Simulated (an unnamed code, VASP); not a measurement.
**One calculation of CrB3S2, two programs**

The input INCAR:

```
ALGO     = Normal         # electronic algorithm
EDIFF    = 1E-6           # SCF threshold, eV
EDIFFG   = -0.04          # ionic threshold
ENCUT    = 600            # plane-wave cutoff, eV
GGA      = PE             # functional
IBRION   = 2              # ionic algorithm
ISIF     = 3              # what is computed and relaxed
ISMEAR   = 0              # smearing method
ISPIN    = 2              # spin polarisation
LASPH    = True           # aspherical terms in the spheres
LCHARG   = False          # write CHGCAR
LMAXMIX  = 4              # l up to which the mixer works
LORBIT   = 11             # projections on sites
LREAL    = False          # projectors in reciprocal space
LWAVE    = False          # write WAVECAR
MAGMOM   = 3 3 0 0 0 0 0 0 0 0 0 0 # initial moments
NELM     = 150            # most SCF steps
NSW      = 90             # ionic steps
PREC     = Accurate       # precision mode
SIGMA    = 0.1            # smearing width, eV
```

Contents of KPOINTS:

```
k-points
0
Gamma
  6 6 1
```

File POSCAR:

```
CrB3S2
1.0
    3.0470211100      0.0000000000      0.0000000000
   -1.5235105600      2.6387976900      0.0000000000
    0.0000000000      0.0000000000     18.4750250000
Cr B S
2 6 4
Direct
    0.0000000000      0.0000000000      0.7500000000
    0.0000000000      0.0000000000      0.2500000000
    0.6666666700      0.3333333300      0.3726033900
    0.3333333300      0.6666666700      0.8726033900
    0.3333333300      0.6666666700      0.6273966100
    0.6666666700      0.3333333300      0.1273966100
    0.0000000000      0.0000000000      0.5000000000
    0.0000000000      0.0000000000      0.0000000000
    0.3333333300      0.6666666700      0.4305387700
    0.6666666700      0.3333333300      0.9305387700
    0.3333333300      0.6666666700      0.0694612300
    0.6666666700      0.3333333300      0.5694612300
```

Input for the unnamed code:

```yaml
crystal:
  lattice:
    - [3.04702111, 0.0, 0.0]
    - [-1.52351056, 2.63879769, 0.0]
    - [0.0, 0.0, 18.475025]
  atoms:
    - { symbol: Cr, position: [0.0, 0.0, 0.75], spin: 3.0 }
    - { symbol: Cr, position: [0.0, 0.0, 0.25], spin: 3.0 }
    - { symbol: B, position: [0.66666667, 0.33333333, 0.37260339] }
    - { symbol: B, position: [0.33333333, 0.66666667, 0.87260339] }
    - { symbol: B, position: [0.33333333, 0.66666667, 0.62739661] }
    - { symbol: B, position: [0.66666667, 0.33333333, 0.12739661] }
    - { symbol: B, position: [0.0, 0.0, 0.5] }
    - { symbol: B, position: [0.0, 0.0, 0.0] }
    - { symbol: S, position: [0.33333333, 0.66666667, 0.43053877] }
    - { symbol: S, position: [0.66666667, 0.33333333, 0.93053877] }
    - { symbol: S, position: [0.33333333, 0.66666667, 0.06946123] }
    - { symbol: S, position: [0.66666667, 0.33333333, 0.56946123] }
basis:
  ecutwfc: 420
kpoints:
  mp_grid: { grid: [6, 6, 1] }
hamiltonian:
  xc: pbe
scf:
  occupations: { method: gaussian, width: 0.1 }
  lower_state_search: "off"
output:
  forces: true
  stress: true
  eigenvalues: true
  populations: true
magnetization:
  spin_polarized: true
relax:
  adjacent_minimum: "off"
  f_tol: 0.04
  max_steps: 70
  cell: { stress_tol: 0.4 }
```

Change from the starting cell: species swapped into the Ti3AlC2 type (P6_3/mmc, No. 194).

Alike in both runs: task relaxation of cell and atoms; functional PBE; k mesh 6 × 6 × 1; occupations gaussian, width 0.1 eV; collinear spin.

```csv
,VASP,unnamed code
version,VASP 6.6.1,unnamed code
potentials or method,"VASP PAW PBE potentials, release 64 (Cr_pv, B, S)","scalar-relativistic, plane waves, PAW"
plane-wave cutoff (eV),600,420
valence electrons in the cell,66,70
```

```tsv
	VASP	unnamed code	unnamed code less VASP
gap on the k mesh at the Fermi level, each at its own relaxed structure (eV)	none	none	-
net moment per atom (μB)	0.17	0.17	-0.002
size of the moment on the site where the two differ most (μB)	1.04	0.93	-0.114
relaxed volume (Å³/atom)	9.93	9.94	+0.017
relaxed length of the cell vector where the two differ most in proportion (Å)	16.305	16.317	+0.0118
```

Site moments also hang on the region over which each program counts them. A gap of «none» marks a metal or a gap that the smearing closes. VASP's potentials hold 66 valence electrons a cell and the unnamed code's 70, so a difference there can come from the potentials and not from the codes.

The k mesh is coarse, so the values compare programs but aren't converged. Noted on VASP's run: the volume moved by over 15 %.

Run times:

- unnamed code: 55 s of wall time on 1 thread of an Intel Xeon Platinum 8375C (Ice Lake), started by `dft run input.yaml --threads 1 --pin off --max-ram 2560MiB --backend cpu --events-out ev --progress --plain --runs-dir out`.

Each time is that of a single run on a shared host, so it is rough. The unnamed code's time covers its whole relaxation, of 8 steps. The unnamed code was a development build.
